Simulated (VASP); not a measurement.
# CdO (Fm-3m) in VASP: vibrations by perturbation theory with PBE

Aim: the vibrations by perturbation theory of CdO with PBE.

Everything below comes from runs of VASP 6.6.1. Logs are shortened: lines on timing, memory, paths and dates and some standing lists are left out, and cuts for length are marked.

### 1 The cell of the first run

It takes space group Fm-3m (No. 225, cubic). The conventional cell has a = 4.769 Å, b = 4.769 Å, c = 4.769 Å, α = 90.00°, β = 90.00°, γ = 90.00°. Cd (site symmetry m-3m) has 6 O at 2.38 Å within 3.1 Å. Within 3.1 Å of O (site symmetry m-3m) lie 6 Cd at 2.38 Å.

### 2 Vibrations by perturbation theory, PBE

INCAR

```
SYSTEM = CdO
ALGO = Normal ; EDIFF = 1E-8
ENCUT = 600 ; GGA = PE
GGA_COMPAT = .FALSE. ; IBRION = 8
ISIF = 2 ; ISMEAR = -1
LASPH = .TRUE. ; LCHARG = .TRUE.
LREAL = .FALSE. ; LWAVE = .FALSE.
NBANDS = 16 ; NELM = 120
NSW = 1 ; PREC = Accurate
SIGMA = 0.15
```

KPOINTS

```
k-points
0
G
  22 22 22
  0 0 0
```

POSCAR

```
CdO
1.0
    0.0000000000      2.3842780551      2.3842780551
    2.3842780551      0.0000000000      2.3842780551
    2.3842780551      2.3842780551      0.0000000000
Cd O
1 1
Direct
    0.0000000000      0.0000000000      0.0000000000
    0.5000000000      0.5000000000      0.5000000000
```

Potentials or basis: VASP PAW PBE potentials, release 64 (Cd, O).

Run with:

```
$ cat potpaw_PBE.64/Cd/POTCAR potpaw_PBE.64/O/POTCAR > POTCAR
$ mpirun -np 1 vasp_std > vasp.out
```

OUTCAR:

```text
SYSTEM = CdO
   EDIFF = 1E-8
   ENCUT = 600
   GGA = PE
   IBRION = 8
   ISIF = 2
   ISMEAR = -1
   LASPH = .TRUE.
   LREAL = .FALSE.
   NELM = 120
   NSW = 1
   PREC = Accurate

 ion  position               nearest neighbor table
   1  0.000  0.000  0.000-   2 2.38   2 2.38   2 2.38   2 2.38   2 2.38   2 2.38
   2  0.500  0.500  0.500-   1 2.38   1 2.38   1 2.38   1 2.38   1 2.38   1 2.38

  LATTYP: Found a face centered cubic cell.
 ALAT       =     4.7685561102

  Lattice vectors:

 A1 = (   0.0000000000,   2.3842780551,   2.3842780551)
 A2 = (   2.3842780551,   0.0000000000,   2.3842780551)
 A3 = (   2.3842780551,   2.3842780551,   0.0000000000)

Analysis of symmetry for initial positions (statically):
=====================================================================
 Subroutine PRICEL returns:
 Original cell was already a primitive cell.

 Routine SETGRP: Setting up the symmetry group for a
 face centered cubic supercell.

 Subroutine GETGRP returns: Found 48 space group operations
 (whereof 48 operations were pure point group operations)
 out of a pool of 48 trial point group operations.

The static configuration has the point symmetry O_h .

Analysis of symmetry for dynamics (positions and initial velocities):
=====================================================================
 Subroutine PRICEL returns:
 Original cell was already a primitive cell.

 Routine SETGRP: Setting up the symmetry group for a
 face centered cubic supercell.

 Subroutine GETGRP returns: Found 48 space group operations
 (whereof 48 operations were pure point group operations)
 out of a pool of 48 trial point group operations.

The dynamic configuration has the point symmetry O_h .

 Subroutine INISYM returns: Found 48 space group operations
 (whereof 48 operations are pure point group operations),
 and found     1 'primitive' translations
[... 616 lines left out ...]
  in kB       10.0126481     10.0126481     10.0126481      0.0000000      0.0000000      0.0000000
  external PRESSURE =      10.0126481 kB  Pullay stress =       0.0000000 kB

 VOLUME and BASIS-vectors are now :
 -----------------------------------------------------------------------------
  energy-cutoff  :      600.00
  volume of cell :       27.11
      direct lattice vectors                 reciprocal lattice vectors
     0.000000000  2.384278055  2.384278055    -0.209707085  0.209707085  0.209707085
     2.384278055  0.000000000  2.384278055     0.209707085 -0.209707085  0.209707085
     2.384278055  2.384278055  0.000000000     0.209707085  0.209707085 -0.209707085

 POSITION                                       TOTAL-FORCE (eV/Angst)
 -----------------------------------------------------------------------------------
      0.00000      0.00000      0.00000        -0.000000     -0.000000     -0.000000
      2.38428      2.38428      2.38428         0.000000      0.000000      0.000000
 -----------------------------------------------------------------------------------
    total drift:                                0.000000      0.000000      0.000000

  FREE ENERGIE OF THE ION-ELECTRON SYSTEM (eV)
  ---------------------------------------------------
  free  energy   TOTEN  =        -7.7336076554 eV

  energy  without entropy=       -7.7248594954  energy(sigma->0) =       -7.72923358

[... ionic steps 2 to 3 ...]

--------------------------------------- Ionic step        4  -------------------------------------------

------------------------ aborting loop because EDIFF is reached ----------------------------------------

[... ionic steps 5 to 6 ...]

--------------------------------------- Ionic step        7  -------------------------------------------

 Free energy of the ion-electron system (eV)
  ---------------------------------------------------
  ---------------------------------------------------
  free energy    TOTEN  =        -0.36167549 eV

  energy without entropy =       -0.36167549

------------------------ aborting loop because EDIFF is reached ----------------------------------------

 INTERNAL STRAIN TENSOR  FOR ION    2  DIRECTION 1   (eV/Angst):
 -----------------------------------------------------------------------------
     0.00161 -0.00000  0.00000
     0.00000  0.00538 -0.00000
    -0.00000 -0.00000  0.00538

 INTERNAL STRAIN TENSOR FOR ION    2 for displacements in x,y,z  (eV/Angst):
          X           Y           Z          XY          YZ          ZX
  --------------------------------------------------------------------------------
  x     0.00000     0.00000     0.00000     0.00000     0.00000     0.00000
  y     0.00000     0.00000     0.00000     0.00000     0.00000     0.00000
  z     0.00000     0.00000     0.00000     0.00000     0.00000     0.00000

 SECOND DERIVATIVES (NOT SYMMETRIZED)
 ------------------------------------
               1X          1Y          1Z          2X          2Y          2Z
  1X    -2.998403    0.000000    0.000000    2.998403    0.000000    0.000000
  1Y     0.000000   -2.998403    0.000000    0.000000    2.998403    0.000000
  1Z     0.000000    0.000000   -2.998403    0.000000    0.000000    2.998403
  2X     3.002074    0.000000    0.000000   -3.002074    0.000000    0.000000
  2Y     0.000000    3.002074    0.000000    0.000000   -3.002074    0.000000
  2Z     0.000000    0.000000    3.002074    0.000000    0.000000   -3.002074

 Eigenvectors and eigenvalues of the dynamical matrix
 ----------------------------------------------------

   1 f  =    7.237108 THz    45.472090 2PiTHz  241.403937 cm-1    29.930260 meV
             X         Y         Z           dx          dy          dz
      0.000000  0.000000  0.000000    -0.000000   -0.352798    0.000000
      2.384278  2.384278  2.384278     0.000000    0.935699    0.000000
[... 21 lines left out ...]
   6 f/i=    0.001461 THz     0.009182 2PiTHz    0.048747 cm-1     0.006044 meV
             X         Y         Z           dx          dy          dz
      0.000000  0.000000  0.000000    -0.148830   -0.888740    0.252040
      2.384278  2.384278  2.384278    -0.056115   -0.335092    0.095030

--------------------------------------------------------------------------------------------------------

 ELASTIC MODULI CONTR FROM IONIC RELAXATION (kBar)
 Direction    XX          YY          ZZ          XY          YZ          ZX
 --------------------------------------------------------------------------------
 XX           0.0000      0.0000      0.0000      0.0000      0.0000      0.0000
 YY           0.0000      0.0000      0.0000      0.0000      0.0000      0.0000
 ZZ           0.0000      0.0000      0.0000      0.0000      0.0000      0.0000
 XY           0.0000      0.0000      0.0000      0.0000      0.0000      0.0000
 YZ           0.0000      0.0000      0.0000      0.0000      0.0000      0.0000
 ZX           0.0000      0.0000      0.0000      0.0000      0.0000      0.0000
 --------------------------------------------------------------------------------
```

stdout:

```text
POSCAR found type information on POSCAR CdO
 POSCAR found :  2 types and       2 ions
 scaLAPACK will be used
 LDA part: xc-table for (Slater+PW92), standard interpolation
 POSCAR, INCAR and KPOINTS ok, starting setup
 FFT: planning ... GRIDC
 FFT: planning ... GRID_SOFT
 FFT: planning ... GRID
 WAVECAR not read
 entering main loop
 Linear response reoptimize wavefunctions to high precision
 Linear response DOF=           2
 Linear response progress:
 first order change of Fermi-energy  -0.39350E-03
 force on displaced ion       1 direction 1 :  -2.998   0.000   0.000
 Linear response progress:
 first order change of Fermi-energy   0.17449E-02
 force on displaced ion       2 direction 1 :  -3.002   0.000   0.000
 Linear response finished
```

Wall time 19 min (1 thread of Oxide Virtual Turin-like, shared host); peak memory 0.91 GiB.

What came out:

```yaml
Highest_phonon_frequency_at_Γ_LO-TO_splitting_left_out: 241 cm⁻¹
```

Phonon frequencies in cm⁻¹ (negative: imaginary):
| q point | frequencies |
| --- | --- |
| (0.000, 0.000, 0.000) | 0 0 0 241 241 241 |

Caveat: the cell stands under pressure or tension, which shifts response properties.
